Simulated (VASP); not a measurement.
# BaB (Amm2) in VASP: relaxation of cell and atoms with PBE

Aim: the relaxation of cell and atoms of BaB with PBE.

Program: VASP 6.6.1. These are calculated values, not measurements. Logs are shortened: lines on timing, memory, paths and dates and some standing lists are left out, and cuts for length are marked.

### Step 1. The cell of the first run

Symmetry: Amm2, No. 38, orthorhombic system. The conventional cell has a = 3.454 Å, b = 4.732 Å, c = 4.768 Å, α = 90.00°, β = 90.00°, γ = 90.00°. Within 3.1 Å of Ba (site symmetry mm2) lie 6 B at 2.31 to 3.05 Å. Within 3.1 Å of B (site symmetry mm2) lie 6 Ba at 2.31 to 3.05 Å.

### Step 2. Relaxation of cell and atoms, PBE

Input file INCAR:

```
SYSTEM = BaB
ALGO = Normal ; EDIFF = 1E-7
EDIFFG = -0.04 ; ENCUT = 500
GGA = PE ; GGA_COMPAT = .FALSE.
IBRION = 2 ; ISIF = 3
ISMEAR = 0 ; LASPH = .TRUE.
LCHARG = .FALSE. ; LREAL = .FALSE.
LWAVE = .FALSE. ; NELM = 120
NELMIN = 4 ; NSW = 90
PREC = Accurate ; SIGMA = 0.1
```

Input file KPOINTS:

```
k-points
0
G
  6 6 6
  0 0 0
```

Input file POSCAR:

```
BaB
1.0
    3.4544108300      0.0000000000      0.0000000000
    0.0000000000      2.3660680300      2.3838589300
    0.0000000000     -2.3660680300      2.3838589300
Ba B
1 1
Direct
    0.0000000000      0.9103240500      0.9103240500
    0.5000000000      0.5896759500      0.5896759500
```

Potentials or basis: VASP PAW PBE potentials, release 64 (Ba_sv, B).

Command:

```sh
cat potpaw_PBE.64/Ba_sv/POTCAR potpaw_PBE.64/B/POTCAR > POTCAR
mpirun -np 1 vasp_std > vasp.out
```

OUTCAR:

```text
SYSTEM = BaB
   EDIFF = 1E-7
   EDIFFG = -0.04
   ENCUT = 500
   GGA = PE
   IBRION = 2
   ISIF = 3
   ISMEAR = 0
   LASPH = .TRUE.
   LREAL = .FALSE.
   NELM = 120
   NELMIN = 4
   NSW = 90
   PREC = Accurate

 ion  position               nearest neighbor table
   1  0.000  0.910  0.910-   2 2.31   2 2.31   2 3.05   2 3.05   2 3.05   2 3.05
   2  0.500  0.590  0.590-   1 2.31   1 2.31   1 3.05   1 3.05   1 3.05   1 3.05

  LATTYP: Found a base centered orthorhombic cell.
 ALAT       =     4.7321360600
 B/A-ratio  =     1.0075191836
 C/A-ratio  =     0.7299897522

  Lattice vectors:

 A1 = (   0.0000000000,   2.3660680300,  -2.3838589300)
 A2 = (   0.0000000000,   2.3660680300,   2.3838589300)
 A3 = (   3.4544108300,   0.0000000000,   0.0000000000)

Analysis of symmetry for initial positions (statically):
=====================================================================
 Subroutine PRICEL returns:
 Original cell was already a primitive cell.

 Routine SETGRP: Setting up the symmetry group for a
 base centered orthorhombic supercell.

 Subroutine GETGRP returns: Found  4 space group operations
 (whereof  4 operations were pure point group operations)
 out of a pool of  8 trial point group operations.

The static configuration has the point symmetry C_2v.

Analysis of symmetry for dynamics (positions and initial velocities):
=====================================================================
 Subroutine PRICEL returns:
 Original cell was already a primitive cell.

 Routine SETGRP: Setting up the symmetry group for a
 base centered orthorhombic supercell.

 Subroutine GETGRP returns: Found  4 space group operations
 (whereof  4 operations were pure point group operations)
 out of a pool of  8 trial point group operations.

The dynamic configuration has the point symmetry C_2v.

 Subroutine INISYM returns: Found  4 space group operations
 (whereof  4 operations are pure point group operations),
 and found     1 'primitive' translations

----------------------------------------------------------------------------------------

                                     Primitive cell

  volume of cell :      38.9683

  direct lattice vectors                    reciprocal lattice vectors
     3.454410830  0.000000000  0.000000000     0.289484966  0.000000000  0.000000000
     0.000000000  2.366068030  2.383858930     0.000000000  0.211321058  0.209743955
     0.000000000 -2.366068030  2.383858930     0.000000000 -0.211321058  0.209743955

  length of vectors
     3.454410830  3.358729123  3.358729123     0.289484966  0.297740015  0.297740015

  position of ions in fractional coordinates (direct lattice)
     0.000000000  0.910324050  0.910324050
     0.500000000  0.589675950  0.589675950

  ion indices of the primitive-cell ions
   primitive index   ion index
                 1           1
                 2           2

----------------------------------------------------------------------------------------

 KPOINTS: k-points
[... 67 lines left out ...]
   NELM   =    120;   NELMIN=  4; NELMDL= -5     # of ELM steps
   EDIFF  = 0.1E-06   stopping-criterion for ELM
   LREAL  =      F    real-space projection
   EDIFFG = -.4E-01   stopping-criterion for IOM
   NSW    =     90    number of steps for IOM
   IBRION =      2    ionic relax: 0-MD 1-quasi-New 2-CG
   NFREE  =      1    steps in history (QN), initial steepest desc. (CG)
   ISIF   =      3    stress and relaxation
   ISYM   =      2    0-nonsym 1-usesym 2-fastsym
   POTIM  = 0.5000    time-step for ionic-motion
   TEBEG  =    0.0;   TEEND  =   0.0 temperature during run
   PSTRESS=    0.0 pullay stress
   NELECT =      13.0000    total number of electrons
   NUPDOWN=      -1.0000    fix difference up-down
   EMIN   =  10.00;   EMAX   =-10.00  energy-range for DOS
   EFERMI =   0.00;   METHOD = LEGACY
   ISMEAR =     0;   SIGMA  =   0.10  broadening in eV -4-tet -1-fermi 0-gaus
   EFERMI_NEDOS =   21; number of points for ismear=-14 and -15
   IALGO  =     38    algorithm
   IMIX   =      4    mixing-type and parameters
     AMIX     =   0.40;   BMIX     =  1.00
     AMIX_MAG =   1.60;   BMIX_MAG =  1.00
  volume/ion in A,a.u.               =      19.48       131.49
  Fermi-wavevector in a.u.,A,eV,Ry     =   1.135408  2.145610 17.539975  1.289152
  Thomas-Fermi vector in A             =   2.272113
   LORBIT       =      0    0 simple, 1 ext, 2 COOP (PROOUT), +10 PAW based schemes
   GGA     = PE    functional components
   LHFCALC =     F    Hartree Fock is set to
   AEXX    =    0.0000 exact exchange contribution
   IVDW    =     0    specifies the selected vdW correction
   LEPSILON=     F    determine dielectric tensor
   LRPA    =     F    only Hartree local field effects (RPA)
 conjugate gradient relaxation of ions
 non-spin polarized calculation
 Gauss-broadening in eV      SIGMA  =   0.10
  energy-cutoff  :      500.00
  volume of cell :       38.97
 maximum number of plane-waves:      1009
 NGX is ok and might be reduce to    28

--------------------------------------- Ionic step        1  -------------------------------------------

 number of electron      13.0000001 magnetization

 Free energy of the ion-electron system (eV)
  ---------------------------------------------------
  ext. energy  EPLUGINS =         0.00000000
  ---------------------------------------------------
  free energy    TOTEN  =        -4.21200476 eV

  energy without entropy =       -4.20535089  energy(sigma->0) =       -4.20867782

 E-fermi :   4.0521     XC(G=0): -10.3682

 val. band max:        4.0472052613   @ k =   0.0000   0.5000   0.0000
 cond. band min:       4.0580276781   @ k =   0.3333   0.0000   0.0000
 fundamental gap:      0.0108224168
 Fermi energy:         4.0521424460
[... 725 lines left out ...]
 k-point    24 :       0.5000    0.3333    0.1667
  band No.  band energies     occupation
      1     -25.2009      2.00000
      2     -10.9419      2.00000
      3     -10.8131      2.00000
      4     -10.2107      2.00000
      5      -2.7348      2.00000
      6       1.5666      2.00000
      7       1.7862      2.00000
      8       3.3162      0.00000
      9       4.9150      0.00000
     10       6.7002      0.00000

 [... further k-points ...]

[... ionic steps 4 to 15 ...]

--------------------------------------- Ionic step       16  -------------------------------------------

 number of electron      13.0000001 magnetization

------------------------ aborting loop because EDIFF is reached ----------------------------------------
[... 67 lines left out ...]
--------------------------------------- Ionic step       18  -------------------------------------------

 number of electron      13.0000001 magnetization

 Free energy of the ion-electron system (eV)
  ---------------------------------------------------
  ext. energy  EPLUGINS =         0.00000000
  ---------------------------------------------------
  free energy    TOTEN  =        -6.45938778 eV

  energy without entropy =       -6.45173542  energy(sigma->0) =       -6.45556160

 E-fermi :   2.8452     XC(G=0):  -9.3789

 val. band max:        2.8357091883   @ k =   0.1667   0.1667   0.0000
 cond. band min:       3.0320020448   @ k =   0.0000   0.1667   0.0000
 fundamental gap:      0.1962928566
 Fermi energy:         2.8451819602
[... 341 lines left out ...]
  FREE ENERGIE OF THE ION-ELECTRON SYSTEM (eV)
  ---------------------------------------------------
  free  energy   TOTEN  =        -6.4593877766 eV

  energy  without entropy=       -6.4517354231  energy(sigma->0) =       -6.45556160

 reached required accuracy - stopping structural energy minimisation
```

CONTCAR:

```text
BaB
   1.00000000000000
     3.6920510807835738    0.0000000000000000    0.0000000000000000
     0.0000000000000000    2.6180781923354148    2.6146750256077156
     0.0000000000000000   -2.6180781923354148    2.6146750256077156
  Ba              B
     1     1
Direct
     0.0000000000000000    0.9987444529300943    0.9987444529300943
     0.5000000000000000    0.5012555470699057    0.5012555470699057

  0.00000000E+00  0.00000000E+00  0.00000000E+00
  0.00000000E+00  0.00000000E+00  0.00000000E+00
```

It took 2.1 min on 1 thread of Intel Xeon 8481C, shared host; peak memory 0.16 GiB.

Results:

```
Free energy                           : -6.4594 eV
Relaxed volume                        : 25.27 Å³/atom
Relaxed cell                          : a = 3.692 Å, b = 3.700 Å, c = 3.700 Å, α = 90.07°, β = 90.00°, γ = 90.00°
Space group after relaxing (to 0.1 Å) : Pm-3m (No. 221)
Energy gained by relaxing             : 1123.7 meV/atom
Ionic steps                           : 18
Pressure after relaxing               : 0.1 GPa
Largest force after relaxing          : 0.027 eV/Å
Band gap on the k mesh                : zero (an odd number of electrons rules out a gap without spin polarisation)
```

Forces in eV/Å, atoms in the order of the input:
```
Ba   0.000  0.000  0.027
B    0.000  0.000 -0.027
```

Step by step:
```
step  energy change (eV)  largest force (eV/Å)  pressure (GPa)  volume (Å³)
   1              0.0000                4.1229           26.62        38.97
   2             -1.9544                0.3696           -2.65        60.00
   3             -1.9722                0.5533           -1.37        57.35
   4             -1.9719                0.5880           -1.14        56.94
   5             -2.0386                0.4864           -0.89        55.65
   6             -2.1181                0.2825            0.01        53.06
   7             -2.1233                0.1990            0.65        51.91
   8             -2.1240                0.2162            0.51        52.16
   9             -2.1497                0.2251           -0.12        52.59
  10             -2.1952                0.2004           -1.62        53.71
  11             -2.2110                0.1731           -1.41        53.14
  12             -2.2283                0.0623           -0.74        51.92
  13             -2.2285                0.0402           -0.61        51.74
  14             -2.2369                0.0384           -0.41        51.34
  15             -2.2463                0.0348            0.13        50.50
  16             -2.2468                0.0337            0.32        50.24
  17             -2.2468                0.0338            0.30        50.28
  18             -2.2474                0.0270            0.09        50.55
```

Final structure:
```yaml
crystal:
  lattice:
    - [3.69205, 0.00000, 0.00000]
    - [0.00000, 2.61808, 2.61468]
    - [0.00000, -2.61808, 2.61468]
  atoms:
    - { symbol: Ba, position: [0.00000, 0.99874, 0.99874] }
    - { symbol: B, position: [0.50000, 0.50126, 0.50126] }
```

Caveat: the volume moved by over 15 % at a fixed basis, so the end points are rough; spin-orbit coupling is left out, which moves the levels of the heavy elements; an odd number of electrons without spin polarisation forces a metal; a magnetic or distorted state may lie lower.

The gap in the log of VASP goes by the Fermi energy; the results here count the filled bands.